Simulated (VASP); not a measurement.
# C (P1) in VASP: single point with PBE+D3(BJ)

Aim: the single point of C with PBE+D3(BJ).

Everything below comes from runs of VASP 6.6.1. Logs are shortened: lines on timing, memory, paths and dates and some standing lists are left out, and cuts for length are marked.

### 1 The cell of the first run

The typed cell holds 4 atoms: a = 2.465 Å, b = 3.615 Å, c = 4.270 Å, α = 72.82°, β = 89.97°, γ = 80.18°.

### 2 Single point, PBE+D3(BJ) (atoms displaced along several vibrational modes)

INCAR reads:

```
SYSTEM = C
PREC = Accurate
ENCUT = 520
EDIFF = 1E-6
ISMEAR = 0
SIGMA = 0.03
LREAL = .FALSE.
LASPH = .TRUE.
NELM = 80
ALGO = Normal
ISIF = 2
LWAVE = .FALSE.
LCHARG = .FALSE.
GGA = PE
IVDW = 12
NBANDS = 16
```

KPOINTS reads:

```
regular mesh
0
G
  14 10 8
  0 0 0
```

POSCAR reads:

```
C
1.0
   -1.2327815062      2.1341012746      0.0000000000
   -1.2327815062      0.0000000000     -3.3978816559
   -3.6983445185     -2.1341012746      0.0000000000
C
4
Direct
    0.2474510723      0.0104770903      0.9140421108
    0.7526387275     -0.0104770903      0.4192612892
    0.2498629298      0.0003531595      0.5832651512
    0.7500472704     -0.0003531595      0.0834314488
```

Potentials or basis: VASP PAW PBE potentials, release 64 (C).

The run is started by

```console
> cat potpaw_PBE.64/C/POTCAR > POTCAR
> mpirun -np 1 vasp_std > vasp.out
```

OUTCAR:

```text
SYSTEM = C
   PREC = Accurate
   ENCUT = 520
   EDIFF = 1E-6
   ISMEAR = 0
   LREAL = .FALSE.
   LASPH = .TRUE.
   NELM = 80
   ISIF = 2
   GGA = PE
   IVDW = 12
 IVDW          = 12

 ion  position               nearest neighbor table
   1  0.247  0.010  0.914-   4 1.42   4 1.42   3 1.42
   2  0.753  0.990  0.419-   3 1.42   4 1.42   3 1.42
   3  0.250  0.000  0.583-   2 1.42   1 1.42   2 1.42
   4  0.750  1.000  0.083-   1 1.42   2 1.42   1 1.42

  LATTYP: Found a triclinic cell.
 ALAT       =     3.6146023280
 B/A-ratio  =     1.1812948338
 C/A-ratio  =     0.6818389724
 COS(alpha) =     0.0004620578
 COS(beta)  =     0.1705961997
 COS(gamma) =     0.2954024707

  Lattice vectors:

 A1 = (  -1.2327815062,   0.0000000000,  -3.3978816559)
 A2 = (  -3.6983445185,  -2.1341012746,   0.0000000000)
 A3 = (  -1.2327815062,   2.1341012746,   0.0000000000)

Analysis of symmetry for initial positions (statically):
=====================================================================
 Subroutine PRICEL returns:
 Original cell was already a primitive cell.

 Routine SETGRP: Setting up the symmetry group for a
 triclinic supercell.

 Subroutine GETGRP returns: Found  1 space group operations
 (whereof  1 operations were pure point group operations)
 out of a pool of  2 trial point group operations.

The static configuration has the point symmetry C_1 .

Analysis of symmetry for dynamics (positions and initial velocities):
=====================================================================
 Subroutine PRICEL returns:
 Original cell was already a primitive cell.

 Routine SETGRP: Setting up the symmetry group for a
 triclinic supercell.

 Subroutine GETGRP returns: Found  1 space group operations
 (whereof  1 operations were pure point group operations)
 out of a pool of  2 trial point group operations.

The dynamic configuration has the point symmetry C_1 .

 Subroutine INISYM returns: Found  1 space group operations
 (whereof  1 operations are pure point group operations),
 and found     1 'primitive' translations

----------------------------------------------------------------------------------------

                                     Primitive cell

  volume of cell :      35.7577

  direct lattice vectors                    reciprocal lattice vectors
    -1.232781506  2.134101275  0.000000000    -0.202793438  0.351435993  0.073575252
    -1.232781506  0.000000000 -3.397881656     0.000000000  0.000000000 -0.294301009
    -3.698344518 -2.134101275  0.000000000    -0.202793438 -0.117145331  0.073575252

  length of vectors
     2.464576737  3.614602328  4.269911056     0.412366043  0.294301009  0.245482229

  position of ions in fractional coordinates (direct lattice)
     0.247451072  0.010477090  0.914042111
     0.752638727  0.989522910  0.419261289
     0.249862930  0.000353160  0.583265151
     0.750047270  0.999646840  0.083431449

  ion indices of the primitive-cell ions
   primitive index   ion index
                 1           1
                 2           2
                 3           3
                 4           4

----------------------------------------------------------------------------------------

 KPOINTS: regular mesh

Automatic generation of k-mesh.
 Grid dimensions read from file:
 generate k-points for:   14   10    8

 Generating k-lattice:

  Cartesian coordinates                     Fractional coordinates (reciprocal lattice)
    -0.014485246  0.025102571  0.005255375     0.071428571  0.000000000  0.000000000
     0.000000000  0.000000000 -0.029430101     0.000000000  0.100000000  0.000000000
    -0.025349180 -0.014643166  0.009196907     0.000000000  0.000000000  0.125000000

  Length of vectors
     0.029454717  0.029430101  0.030685279

  Shift w.r.t. Gamma in fractional coordinates (k-lattice)
     0.000000000  0.000000000  0.000000000

 Subroutine IBZKPT returns following result:
 ===========================================

 Found    564 irreducible k-points:

 Following reciprocal coordinates:
            Coordinates               Weight
  0.000000  0.000000  0.000000      1.000000
  0.071429 -0.000000  0.000000      2.000000
  0.142857 -0.000000  0.000000      2.000000
  0.214286 -0.000000 -0.000000      2.000000
  0.285714 -0.000000 -0.000000      2.000000
  0.357143 -0.000000 -0.000000      2.000000
[... 16 lines left out ...]
  0.000000  0.200000  0.000000      2.000000
  0.071429  0.200000  0.000000      2.000000
 [... further k-points ...]
   k-points           NKPTS =    564   k-points in BZ     NKDIM =    564   number of bands    NBANDS=     16
   number of dos      NEDOS =    301   number of ions     NIONS =      4
   total plane-waves  NPLWV =  16128
   dimension x,y,z NGX =    18 NGY =   28 NGZ =   32
   dimension x,y,z NGXF=    36 NGYF=   56 NGZF=   64
   ions per type =               4
   NGX,Y,Z   is equivalent  to a cutoff of  12.14, 12.88, 12.46 a.u.
   NGXF,Y,Z  is equivalent  to a cutoff of  24.28, 25.76, 24.92 a.u.
 SYSTEM =  C
   PREC   = accura    normal or accurate (medium, high low for compatibility)
   ISTART =      0    job   : 0-new  1-cont  2-samecut
   ICHARG =      2    charge: 1-file 2-atom 10-const
   ISPIN  =      1    spin polarized calculation?
   LNONCOLLINEAR =      F non collinear calculations
   LSORBIT =      F    spin-orbit coupling
   LASPH  =      T    aspherical Exc in radial PAW
   ENCUT  =  520.0 eV  38.22 Ry    6.18 a.u.   4.58  6.72  7.94*2*pi/ulx,y,z
   NELM   =     80;   NELMIN=  2; NELMDL= -5     # of ELM steps
   EDIFF  = 0.1E-05   stopping-criterion for ELM
   LREAL  =      F    real-space projection
   EDIFFG = 0.1E-04   stopping-criterion for IOM
   NSW    =      0    number of steps for IOM
   IBRION =     -1    ionic relax: 0-MD 1-quasi-New 2-CG
   NFREE  =      0    steps in history (QN), initial steepest desc. (CG)
   ISIF   =      2    stress and relaxation
   ISYM   =      2    0-nonsym 1-usesym 2-fastsym
   POTIM  = 0.5000    time-step for ionic-motion
   TEBEG  =    0.0;   TEEND  =   0.0 temperature during run
   PSTRESS=    0.0 pullay stress
   NELECT =      16.0000    total number of electrons
   NUPDOWN=      -1.0000    fix difference up-down
   EMIN   =  10.00;   EMAX   =-10.00  energy-range for DOS
   EFERMI =   0.00;   METHOD = LEGACY
   ISMEAR =     0;   SIGMA  =   0.03  broadening in eV -4-tet -1-fermi 0-gaus
   EFERMI_NEDOS =   21; number of points for ismear=-14 and -15
   IALGO  =     38    algorithm
   IMIX   =      4    mixing-type and parameters
     AMIX     =   0.40;   BMIX     =  1.00
     AMIX_MAG =   1.60;   BMIX_MAG =  1.00
  volume/ion in A,a.u.               =       8.94        60.33
  Fermi-wavevector in a.u.,A,eV,Ry     =   1.252156  2.366231 21.332495  1.567894
  Thomas-Fermi vector in A             =   2.386069
   LORBIT       =      0    0 simple, 1 ext, 2 COOP (PROOUT), +10 PAW based schemes
   GGA     = PE    functional components
   LHFCALC =     F    Hartree Fock is set to
   AEXX    =    0.0000 exact exchange contribution
   IVDW    =    12    specifies the selected vdW correction
   LEPSILON=     F    determine dielectric tensor
   LRPA    =     F    only Hartree local field effects (RPA)
 non-spin polarized calculation
 Gauss-broadening in eV      SIGMA  =   0.03
  energy-cutoff  :      520.00
  volume of cell :       35.76
 maximum number of plane-waves:       981
   NGX =  9   NGY = 13   NGZ = 15

 number of electron      16.0000002 magnetization

 Free energy of the ion-electron system (eV)
  ---------------------------------------------------
  ext. energy  EPLUGINS =         0.00000000
  ---------------------------------------------------
  free energy    TOTEN  =       -36.83147503 eV

  energy without entropy =      -36.83147503  energy(sigma->0) =      -36.83147503

 E-fermi :   4.6456     XC(G=0): -10.2360

 val. band max:        4.4496678164   @ k =  -0.3571   0.2000   0.0000
 cond. band min:       4.9081039670   @ k =   0.3571   0.1000  -0.0000
 fundamental gap:      0.4584361506
 Fermi energy:         4.6455690915

 k-point     1 :       0.0000    0.0000    0.0000
  band No.  band energies     occupation
      1     -15.0666      2.00000
      2      -9.6868      2.00000
      3      -8.6425      2.00000
      4      -2.0405      2.00000
      5      -1.8069      2.00000
      6       1.5215      2.00000
[... 8 lines left out ...]
     15      17.1056      0.00000
     16      17.2024      0.00000

 k-point     2 :       0.0714   -0.0000    0.0000
  band No.  band energies     occupation
      1     -14.9744      2.00000
      2      -9.6092      2.00000
      3      -8.5660      2.00000
      4      -2.2031      2.00000
      5      -1.9432      2.00000
      6       1.2086      2.00000
[... 8 lines left out ...]
     15      16.9092      0.00000
     16      17.3370      0.00000

 k-point     3 :       0.1429   -0.0000    0.0000
  band No.  band energies     occupation
      1     -14.6986      2.00000
      2      -9.3765      2.00000
      3      -8.3445      2.00000
      4      -3.2192      2.00000
      5      -1.6538      2.00000
      6       0.2725      2.00000
[... 8 lines left out ...]
     15      16.3715      0.00000
     16      17.8869      0.00000

 k-point     4 :       0.2143   -0.0000   -0.0000
  band No.  band energies     occupation
      1     -14.2410      2.00000
      2      -8.9891      2.00000
      3      -8.0175      2.00000
      4      -4.5173      2.00000
      5      -1.1759      2.00000
      6      -0.9601      2.00000
[... 8 lines left out ...]
     15      16.0812      0.00000
     16      18.4848      0.00000
[... 324 lines left out ...]
 k-point    22 :      -0.0714    0.1000    0.0000
  band No.  band energies     occupation
      1     -14.9415      2.00000
      2      -9.6121      2.00000
      3      -8.5624      2.00000
      4      -2.2295      2.00000
      5      -2.2092      2.00000
      6       1.2089      2.00000
[... 8 lines left out ...]
     15      16.5237      0.00000
     16      17.3178      0.00000

 k-point    23 :       0.0000    0.2000    0.0000
  band No.  band energies     occupation
      1     -14.9759      2.00000
      2      -9.6930      2.00000
      3      -8.6337      2.00000
      4      -2.7649      2.00000
      5      -1.8068      2.00000
      6       1.5091      2.00000
[... 8 lines left out ...]
     15      16.3341      0.00000
     16      17.1318      0.00000

 k-point    24 :       0.0714    0.2000    0.0000
  band No.  band energies     occupation
      1     -14.8990      2.00000
      2      -9.6148      2.00000
      3      -8.5569      2.00000
      4      -2.5567      2.00000
      5      -2.1822      2.00000
      6       1.2089      2.00000
[... 8 lines left out ...]
     15      16.2635      0.00000
     16      17.2967      0.00000

 [... further k-points ...]

------------------------ aborting loop because EDIFF is reached ----------------------------------------

 Edisp (eV)   -0.61607

 E8    (eV) :    -0.1743

  FORCE on cell =-STRESS in cart. coord.  units (eV):
  Direction    XX          YY          ZZ          XY          YZ          ZX
  --------------------------------------------------------------------------------------
  -------------------------------------------------------------------------------------
  Total       0.10541     0.13093    -0.05205    -0.05624    -0.00054    -0.00271
  in kB       4.72318     5.86632    -2.33205    -2.51997    -0.02415    -0.12160
  external pressure =        2.75 kB  Pullay stress =        0.00 kB

 VOLUME and BASIS-vectors are now :
 -----------------------------------------------------------------------------
  energy-cutoff  :      520.00
  volume of cell :       35.76
      direct lattice vectors                 reciprocal lattice vectors
    -1.232781506  2.134101275  0.000000000    -0.202793438  0.351435993  0.073575252
    -1.232781506  0.000000000 -3.397881656     0.000000000  0.000000000 -0.294301009
    -3.698344518 -2.134101275  0.000000000    -0.202793438 -0.117145331  0.073575252

 POSITION                                       TOTAL-FORCE (eV/Angst)
 -----------------------------------------------------------------------------------
     -3.69841     -1.42257     -0.03560         0.017891     -0.005698      0.491840
     -3.69828      0.71146     -3.36228         0.016066     -0.004977     -0.491918
     -2.46558     -0.71151     -0.00120        -0.016538      0.005510      0.151405
     -2.46555      1.42263     -3.39668        -0.017419      0.005164     -0.151327
 -----------------------------------------------------------------------------------
    total drift:                                0.000071     -0.000017      0.000025

  FREE ENERGIE OF THE ION-ELECTRON SYSTEM (eV)
  ---------------------------------------------------
  free  energy   TOTEN  =       -37.4475498963 eV

  energy  without entropy=      -37.4475498963  energy(sigma->0) =      -37.44754990
```

It took 1.7 min on 1 thread of Intel Xeon 6975P-C (Granite Rapids), shared host; peak memory 0.33 GiB.

Results:

| Item | Value |
| --- | --- |
| Free energy | -37.4475 eV |
| Pressure | 0.3 GPa |
| Largest force | 0.492 eV/Å |
| Dispersion energy per atom | -0.154 eV |

Forces in eV/Å, atoms in the order of the input:
```
C    0.018 -0.006  0.492
C    0.016 -0.005 -0.492
C   -0.017  0.006  0.151
C   -0.017  0.005 -0.151
```

Stress tensor (GPa, compression positive):
```
 0.47 -0.25 -0.01
-0.25  0.59  0.00
-0.01  0.00 -0.23
```

Caveat: the cell differs from its parent crystal (atoms displaced along several vibrational modes).
